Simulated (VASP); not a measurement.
Input of a VASP 6.6.1 run:

Contents of INCAR:

```
SYSTEM = Ge
AGGAC    = 1.0          
AGGAX    = 1.0          
ALDAC    = 0.0          
ALDAX    = 1.0          
ALGO     = Normal         ! electronic algorithm
EDIFF    = 1E-7           ! SCF threshold, eV
EDIFFG   = -0.005         ! ionic threshold
ENCUT    = 600            ! plane-wave cutoff, eV
GGA      = B5             ! functional
IBRION   = 2              ! ionic algorithm
ISIF     = 3              ! what is computed and relaxed
ISMEAR   = -1             ! smearing method
IVDW     = 12             ! dispersion correction
LASPH    = .True.         ! aspherical terms in the spheres
LCHARG   = .False.        ! write CHGCAR
LREAL    = .False.        ! projectors in reciprocal space
LWAVE    = .False.        ! write WAVECAR
NELM     = 60             ! most SCF steps
NSW      = 80             ! ionic steps
PREC     = Accurate       ! precision mode
SIGMA    = 0.15           ! smearing width, eV
VDW_A1   = 0.4298       
VDW_A2   = 4.2359       
VDW_S6   = 1.0          
VDW_S8   = 2.6996
```

File KPOINTS:

```
k-points
0
Gamma
  7 7 4
  0 0 0
```

POSCAR

```
Ge
1.0
    3.9975860000      0.0000000000      0.0000000000
   -1.9987930000      3.4620110000      0.0000000000
    0.0000000000      0.0000000000      6.5993780000
Ge
4
Direct
    0.6666666667      0.3333333333      0.0629010000
    0.3333333333      0.6666666667      0.5629010000
    0.6666666667      0.3333333333      0.4370990000
    0.3333333333      0.6666666667      0.9370990000
```

Potentials or basis: VASP PAW PBE potentials, release 64 (Ge_d).

Run with:

```console
$ cat potpaw_PBE.64/Ge_d/POTCAR > POTCAR
$ mpirun -np 1 vasp_std > vasp.out
```

(1) Predict the space group after relaxing (to 0.1 Å).

(2) Predict the dispersion energy per atom.

(3) Estimate the relaxed volume.

Results:

(1) P6_3/mmc (No. 194).

(2) -0.655 eV.

(3) 23.56 Å³/atom.

Caveat: the PAW data sets were made with another functional, which shifts forces and pressure a little.

Time and hardware: the BLYP+D3(BJ) cell relaxation behind this (4 atoms in its input) needed 5.3 min (wall time) on one MPI rank of Intel Xeon Platinum 8488C (Sapphire Rapids). The host was shared, so the time is rough.
